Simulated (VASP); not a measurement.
Set up this calculation in VASP 6.6.1, as the native input.

| Quantity | Value |
| --- | --- |
| Task | single point |
| Functional | PBE |
| Dispersion | D3(BJ) |
| Potentials or basis | VASP PAW PBE potentials, release 64 (S, Hf_pv) |
| Cutoff | 400 eV |
| k mesh | 12 × 12 × 1 |
| Occupations | gaussian, width 0.04 eV |
| Spin | no spin polarisation |
| Dipole correction | yes |
| Further INCAR settings | ALGO = Normal; EDIFF = 1e-06; NBANDS = 18; NELMDL = -8 |

The structure of HfS2 lies in POSCAR:

```
HfS2
1.0
    3.5943749694      0.0000000000      0.0000000000
   -1.7971874847      3.1128200342      0.0000000000
    0.0000000000      0.0000000000     22.4800000000
S Hf
2 1
Direct
    0.3333333333      0.6666666667      0.3345871547
    0.6666666667      0.3333333333      0.4649965348
    0.0000000000      0.0000000000      0.3997065249
```

The input as run:

INCAR

```
PREC = Accurate
ENCUT = 400
EDIFF = 1E-6
ISMEAR = 0
SIGMA = 0.04
LREAL = False
LASPH = True
NELM = 120
ALGO = Normal
ISIF = 2
LWAVE = False
LCHARG = False
LDIPOL = True
IDIPOL = 3
DIPOL = 0.5 0.5 0.400
GGA = PE
IVDW = 12
NBANDS = 18
GGA_COMPAT = False
NELMDL = -8
```

KPOINTS

```
Automatic mesh
0
Gamma
  12 12 1
```

Potentials or basis: VASP PAW PBE potentials, release 64 (S, Hf_pv).

Launch:

```bash
$ cat potpaw_PBE.64/S/POTCAR potpaw_PBE.64/Hf_pv/POTCAR > POTCAR
$ mpirun -np 1 vasp_std > vasp.out
```

It gave:

The largest force is 0.078 eV/Å and the band gap on the k mesh is 1.14 eV (least direct gap 2.07 eV). The dispersion energy per atom is -0.231 eV.

Caveat: spin-orbit coupling is left out, which moves the levels of the heavy elements.

Wall time 2.8 min on 1 thread of Intel Xeon 8481C, with other jobs on the host, peak memory 0.28 GiB.
